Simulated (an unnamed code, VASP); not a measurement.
# BP: VASP beside the unnamed code

The input INCAR:

```
ALGO = Normal
EDIFF = 1E-6
EDIFFG = -0.02
ENCUT = 520
GGA = PE
IBRION = 2
ISIF = 2
ISMEAR = -1
LASPH = True
LCHARG = False
LREAL = False
LWAVE = False
NELM = 80
NSW = 80
PREC = Accurate
SIGMA = 0.02
```

The input KPOINTS:

```
k-points
0
Gamma
  16 16 16
```

The input POSCAR:

```
BP
1.0
    0.0000000000      2.2840269280      2.2840269280
    2.2840269280      0.0000000000      2.2840269280
    2.2840269280      2.2840269280      0.0000000000
B P
1 1
Direct
    0.0000000000      0.0000000000      0.0000000000
    0.2500000000      0.2500000000      0.2500000000
```

Input for the unnamed code:

```yaml
crystal:
  lattice:
    - [0.0, 2.284026928, 2.284026928]
    - [2.284026928, 0.0, 2.284026928]
    - [2.284026928, 2.284026928, 0.0]
  atoms:
    - { symbol: B, position: [0.0, 0.0, 0.0] }
    - { symbol: P, position: [0.25, 0.25, 0.25] }
kpoints:
  mp_grid: { grid: [16, 16, 16] }
scf:
  occupations: { method: fermi_dirac, width: 0.02 }
hamiltonian:
  xc: pbe
  pseudopotentials: { kind: paw }
output:
  forces: true
  stress: true
  populations: true
  efg: { quadrupole_moments_barn: { B: 0.04059 }, contact_densities: true }
  write_density: true
  write_potential: true
  elf: true
  volumetric_format: npy
relax:
  f_tol: 0.02
  max_steps: 60
```

Change from the starting cell: volume scaled by 1.02, ions relaxed.

Alike in both runs: task relaxation of the atoms; functional PBE; k mesh 16 × 16 × 16; occupations fermi-dirac, width 0.02 eV; no spin polarisation.

```csv
,VASP,unnamed code
version,VASP 6.6.1,unnamed code
potentials or method,"VASP PAW PBE potentials, release 64 (B, P)","plane-wave PAW, scalar-relativistic"
plane-wave cutoff (eV),520,420
valence electrons in the cell,8,8
```

|  | VASP | unnamed code | unnamed code less VASP |
| --- | --- | --- | --- |
| gap on the k mesh at the Fermi level, each at its own relaxed structure (eV) | 1.28 | 1.28 | +0.004 |

The unnamed code's warnings: stress scf threshold loose.

Noted on VASP's run: the relaxation stopped at its first step, so nothing moved.

Run times:

|  | VASP | unnamed code |
| --- | --- | --- |
| wall time | not given | 3.9 s |
| run on | 1 core | 1 thread |
| processor | Intel Xeon 8259CL | Intel Xeon 6975P-C (Granite Rapids) |
| launch command | `mpirun -np 1 vasp_std > vasp.out` | `dft run input.yaml --threads 1 --pin off --max-ram 3072MiB --backend cpu --events-out ev --progress --plain --runs-dir out` |

Each run was timed once on a host shared with other jobs, which can slow it. The unnamed code's time covers its whole relaxation. The unnamed code was a development build. These times show the scale of the cost.
